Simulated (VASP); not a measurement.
# ZnS (P6_3mc) in VASP: single point with PBE

Aim: the single point of ZnS with PBE.

All numbers are computed with VASP 6.6.1; they aren't measurements. Logs are shortened: lines on timing, memory, paths and dates and some standing lists are left out, and cuts for length are marked.

## Step 1: The cell of the first run

The structure is hexagonal, space group P6_3mc (No. 186). The conventional cell has a = 3.845 Å, b = 3.845 Å, c = 6.306 Å, α = 90.00°, β = 90.00°, γ = 120.00°. Within 3.1 Å of Zn (site symmetry 3m) lie 4 S at 2.36 Å. Within 3.1 Å of S (site symmetry 3m) lie 4 Zn at 2.36 Å.

## Step 2: Single point, PBE

INCAR reads:

```
SYSTEM = ZnS
PREC = Accurate ; ENCUT = 500
EDIFF = 1E-6 ; ISMEAR = 0
SIGMA = 0.02 ; LREAL = .FALSE.
LASPH = .TRUE. ; NELM = 120
ALGO = Normal ; ISIF = 2
LWAVE = .FALSE. ; LCHARG = .FALSE.
GGA = PE ; NBANDS = 26
GGA_COMPAT = .FALSE.
```

KPOINTS reads:

```
regular mesh
0
G
  9 9 6
  0 0 0
```

POSCAR reads:

```
ZnS
1.0
    3.8452380528      0.0000000000      0.0000000000
   -1.9226190264      3.3300738373      0.0000000000
    0.0000000000      0.0000000000      6.3057349305
Zn S
2 2
Direct
    0.3333333333      0.6666666667      0.0012305636
    0.6666666667      0.3333333333      0.5012305636
    0.3333333333      0.6666666667      0.3757694364
    0.6666666667      0.3333333333      0.8757694364
```

Potentials or basis: VASP PAW PBE potentials, release 64 (Zn, S).

The run is started by

```
$ cat potpaw_PBE.64/Zn/POTCAR potpaw_PBE.64/S/POTCAR > POTCAR
$ mpirun -np 1 vasp_std > vasp.out
```

OUTCAR:

```text
SYSTEM = ZnS
   PREC = Accurate
   ENCUT = 500
   EDIFF = 1E-6
   ISMEAR = 0
   LREAL = .FALSE.
   LASPH = .TRUE.
   NELM = 120
   ISIF = 2
   GGA = PE

 ion  position               nearest neighbor table
   1  0.333  0.667  0.001-   4 2.36   4 2.36   4 2.36   3 2.36
   2  0.667  0.333  0.501-   3 2.36   3 2.36   3 2.36   4 2.36
   3  0.333  0.667  0.376-   2 2.36   2 2.36   2 2.36   1 2.36
   4  0.667  0.333  0.876-   1 2.36   1 2.36   1 2.36   2 2.36

  LATTYP: Found a hexagonal cell.
 ALAT       =     3.8452380528
 C/A-ratio  =     1.6398815480

  Lattice vectors:

 A1 = (   3.8452380528,   0.0000000000,   0.0000000000)
 A2 = (  -1.9226190264,   3.3300738373,   0.0000000000)
 A3 = (   0.0000000000,   0.0000000000,   6.3057349305)

Analysis of symmetry for initial positions (statically):
=====================================================================
 Subroutine PRICEL returns:
 Original cell was already a primitive cell.

 Routine SETGRP: Setting up the symmetry group for a
 hexagonal supercell.

 Subroutine GETGRP returns: Found 12 space group operations
 (whereof  6 operations were pure point group operations)
 out of a pool of 24 trial point group operations.

The static configuration has the point symmetry C_3v.
 The point group associated with its full space group is C_6v.

Analysis of symmetry for dynamics (positions and initial velocities):
=====================================================================
 Subroutine PRICEL returns:
 Original cell was already a primitive cell.

 Routine SETGRP: Setting up the symmetry group for a
 hexagonal supercell.

 Subroutine GETGRP returns: Found 12 space group operations
 (whereof  6 operations were pure point group operations)
 out of a pool of 24 trial point group operations.

The dynamic configuration has the point symmetry C_3v.
 The point group associated with its full space group is C_6v.

 Subroutine INISYM returns: Found 12 space group operations
 (whereof  6 operations are pure point group operations),
 and found     1 'primitive' translations

----------------------------------------------------------------------------------------

                                     Primitive cell

  volume of cell :      80.7445

  direct lattice vectors                    reciprocal lattice vectors
     3.845238053  0.000000000  0.000000000     0.260061922  0.150146821  0.000000000
    -1.922619026  3.330073837  0.000000000     0.000000000  0.300293642  0.000000000
     0.000000000  0.000000000  6.305734930     0.000000000  0.000000000  0.158585797

  length of vectors
     3.845238053  3.845238053  6.305734930     0.300293642  0.300293642  0.158585797

  position of ions in fractional coordinates (direct lattice)
     0.333333333  0.666666667  0.001230564
     0.666666667  0.333333333  0.501230564
     0.333333333  0.666666667  0.375769436
     0.666666667  0.333333333  0.875769436

  ion indices of the primitive-cell ions
   primitive index   ion index
                 1           1
                 2           2
                 3           3
                 4           4

----------------------------------------------------------------------------------------

 KPOINTS: regular mesh

Automatic generation of k-mesh.
 Grid dimensions read from file:
 generate k-points for:    9    9    6

 Generating k-lattice:

  Cartesian coordinates                     Fractional coordinates (reciprocal lattice)
     0.028895769  0.016682980  0.000000000     0.111111111 -0.000000000  0.000000000
     0.000000000  0.033365960  0.000000000     0.000000000  0.111111111  0.000000000
     0.000000000  0.000000000  0.026430966     0.000000000  0.000000000  0.166666667

  Length of vectors
     0.033365960  0.033365960  0.026430966

  Shift w.r.t. Gamma in fractional coordinates (k-lattice)
     0.000000000  0.000000000  0.000000000

 Subroutine IBZKPT returns following result:
 ===========================================

 Found     48 irreducible k-points:

 Following reciprocal coordinates:
            Coordinates               Weight
  0.000000  0.000000  0.000000      1.000000
  0.111111  0.000000  0.000000      6.000000
  0.222222  0.000000  0.000000      6.000000
  0.333333  0.000000  0.000000      6.000000
  0.444444  0.000000  0.000000      6.000000
  0.111111  0.111111  0.000000      6.000000
[... 16 lines left out ...]
  0.333333  0.222222  0.166667     24.000000
  0.333333  0.333333  0.166667      4.000000
 [... further k-points ...]
   k-points           NKPTS =     48   k-points in BZ     NKDIM =     48   number of bands    NBANDS=     26
   number of dos      NEDOS =    301   number of ions     NIONS =      4
   total plane-waves  NPLWV =  37632
   dimension x,y,z NGX =    28 NGY =   28 NGZ =   48
   dimension x,y,z NGXF=    56 NGYF=   56 NGZF=   96
   ions per type =               2   2
   NGX,Y,Z   is equivalent  to a cutoff of  12.11, 12.11, 12.65 a.u.
   NGXF,Y,Z  is equivalent  to a cutoff of  24.21, 24.21, 25.31 a.u.
 SYSTEM =  ZnS
   PREC   = accura    normal or accurate (medium, high low for compatibility)
   ISTART =      0    job   : 0-new  1-cont  2-samecut
   ICHARG =      2    charge: 1-file 2-atom 10-const
   ISPIN  =      1    spin polarized calculation?
   LNONCOLLINEAR =      F non collinear calculations
   LSORBIT =      F    spin-orbit coupling
   LASPH  =      T    aspherical Exc in radial PAW
   ENCUT  =  500.0 eV  36.75 Ry    6.06 a.u.   7.01  7.01 11.50*2*pi/ulx,y,z
   NELM   =    120;   NELMIN=  2; NELMDL= -5     # of ELM steps
   EDIFF  = 0.1E-05   stopping-criterion for ELM
   LREAL  =      F    real-space projection
   EDIFFG = 0.1E-04   stopping-criterion for IOM
   NSW    =      0    number of steps for IOM
   IBRION =     -1    ionic relax: 0-MD 1-quasi-New 2-CG
   NFREE  =      0    steps in history (QN), initial steepest desc. (CG)
   ISIF   =      2    stress and relaxation
   ISYM   =      2    0-nonsym 1-usesym 2-fastsym
   POTIM  = 0.5000    time-step for ionic-motion
   TEBEG  =    0.0;   TEEND  =   0.0 temperature during run
   PSTRESS=    0.0 pullay stress
   NELECT =      36.0000    total number of electrons
   NUPDOWN=      -1.0000    fix difference up-down
   EMIN   =  10.00;   EMAX   =-10.00  energy-range for DOS
   EFERMI =   0.00;   METHOD = LEGACY
   ISMEAR =     0;   SIGMA  =   0.02  broadening in eV -4-tet -1-fermi 0-gaus
   EFERMI_NEDOS =   21; number of points for ismear=-14 and -15
   IALGO  =     38    algorithm
   IMIX   =      4    mixing-type and parameters
     AMIX     =   0.40;   BMIX     =  1.00
     AMIX_MAG =   1.60;   BMIX_MAG =  1.00
  volume/ion in A,a.u.               =      20.19       136.22
  Fermi-wavevector in a.u.,A,eV,Ry     =   1.250657  2.363398 21.281441  1.564142
  Thomas-Fermi vector in A             =   2.384641
   LORBIT       =      0    0 simple, 1 ext, 2 COOP (PROOUT), +10 PAW based schemes
   GGA     = PE    functional components
   LHFCALC =     F    Hartree Fock is set to
   AEXX    =    0.0000 exact exchange contribution
   IVDW    =     0    specifies the selected vdW correction
   LEPSILON=     F    determine dielectric tensor
   LRPA    =     F    only Hartree local field effects (RPA)
 non-spin polarized calculation
 Gauss-broadening in eV      SIGMA  =   0.02
  energy-cutoff  :      500.00
  volume of cell :       80.74
 maximum number of plane-waves:      2067
 NGX is ok and might be reduce to    28

 number of electron      36.0000006 magnetization

 Free energy of the ion-electron system (eV)
  ---------------------------------------------------
  ext. energy  EPLUGINS =         0.00000000
  ---------------------------------------------------
  free energy    TOTEN  =       -13.69333057 eV

  energy without entropy =      -13.69333057  energy(sigma->0) =      -13.69333057

 E-fermi :   2.0408     XC(G=0):  -9.5161

 val. band max:        1.9132479413   @ k =   0.0000   0.0000   0.0000
 cond. band min:       3.9947699136   @ k =   0.0000   0.0000   0.0000
 fundamental gap:      2.0815219723
 Fermi energy:         2.0407524902

 k-point     1 :       0.0000    0.0000    0.0000
  band No.  band energies     occupation
      1     -11.0941      2.00000
      2     -10.2053      2.00000
      3      -4.3421      2.00000
      4      -4.3303      2.00000
      5      -4.3303      2.00000
      6      -4.2523      2.00000
[... 18 lines left out ...]
     25       9.5911      0.00000
     26      11.0411      0.00000

 k-point     2 :       0.1111    0.0000    0.0000
  band No.  band energies     occupation
      1     -11.0145      2.00000
      2     -10.1611      2.00000
      3      -4.3386      2.00000
      4      -4.3221      2.00000
      5      -4.3147      2.00000
      6      -4.2431      2.00000
[... 18 lines left out ...]
     25       9.9539      0.00000
     26      10.5789      0.00000

 k-point     3 :       0.2222    0.0000    0.0000
  band No.  band energies     occupation
      1     -10.7958      2.00000
      2     -10.0520      2.00000
      3      -4.3389      2.00000
      4      -4.2894      2.00000
      5      -4.2789      2.00000
      6      -4.2011      2.00000
[... 18 lines left out ...]
     25      10.1135      0.00000
     26      10.7923      0.00000

 k-point     4 :       0.3333    0.0000    0.0000
  band No.  band energies     occupation
      1     -10.5026      2.00000
      2      -9.9439      2.00000
      3      -4.3238      2.00000
      4      -4.2473      2.00000
      5      -4.2451      2.00000
      6      -4.1067      2.00000
[... 18 lines left out ...]
     25      10.5216      0.00000
     26      11.5035      0.00000
[... 496 lines left out ...]
      1     -10.3245      2.00000
      2      -9.9390      2.00000
      3      -4.2815      2.00000
      4      -4.2407      2.00000
      5      -4.1676      2.00000
      6      -4.1318      2.00000
[... 18 lines left out ...]
     25      10.3543      0.00000
     26      11.2813      0.00000

 k-point    23 :       0.3333    0.2222    0.1667
  band No.  band energies     occupation
      1     -10.1176      2.00000
      2      -9.9235      2.00000
      3      -4.2891      2.00000
      4      -4.1988      2.00000
      5      -4.1187      2.00000
      6      -4.0540      2.00000
[... 18 lines left out ...]
     25      11.0824      0.00000
     26      11.8375      0.00000

 k-point    24 :       0.3333    0.3333    0.1667
  band No.  band energies     occupation
      1      -9.9821      2.00000
      2      -9.9821      2.00000
      3      -4.2921      2.00000
      4      -4.1453      2.00000
      5      -4.1453      2.00000
      6      -4.0377      2.00000
[... 18 lines left out ...]
     25      11.8458      0.00000
     26      11.9485      0.00000

 [... further k-points ...]

------------------------ aborting loop because EDIFF is reached ----------------------------------------

  FORCE on cell =-STRESS in cart. coord.  units (eV):
  Direction    XX          YY          ZZ          XY          YZ          ZX
  --------------------------------------------------------------------------------------
  -------------------------------------------------------------------------------------
  Total        0.0674273      0.0674273      0.0664749      0.0000000     -0.0000000     -0.0000000
  in kB        1.3379302      1.3379302      1.3190331      0.0000000     -0.0000000     -0.0000000
  external PRESSURE =       1.3316311 kB  Pullay stress =       0.0000000 kB

 VOLUME and BASIS-vectors are now :
 -----------------------------------------------------------------------------
  energy-cutoff  :      500.00
  volume of cell :       80.74
      direct lattice vectors                 reciprocal lattice vectors
     3.845238053  0.000000000  0.000000000     0.260061922  0.150146821  0.000000000
    -1.922619026  3.330073837  0.000000000     0.000000000  0.300293642  0.000000000
     0.000000000  0.000000000  6.305734930     0.000000000  0.000000000  0.158585797

 POSITION                                       TOTAL-FORCE (eV/Angst)
 -----------------------------------------------------------------------------------
     -0.00000      2.22005      0.00776        -0.000000      0.000000      0.000886
      1.92262      1.11002      3.16063         0.000000     -0.000000      0.000886
     -0.00000      2.22005      2.36950         0.000000      0.000000     -0.000886
      1.92262      1.11002      5.52237        -0.000000      0.000000     -0.000886
 -----------------------------------------------------------------------------------
    total drift:                               -0.000001     -0.000001     -0.001065

  FREE ENERGIE OF THE ION-ELECTRON SYSTEM (eV)
  ---------------------------------------------------
  free  energy   TOTEN  =       -13.6933305736 eV

  energy  without entropy=      -13.6933305736  energy(sigma->0) =      -13.69333057
```

It took 85 s on 1 thread of Intel Xeon 8481C, shared host; peak memory 0.23 GiB.

What came out:

```yaml
Free_energy: -13.6933 eV
Pressure: 0.1 GPa
Band_gap_on_the_k_mesh: 2.08 eV
```
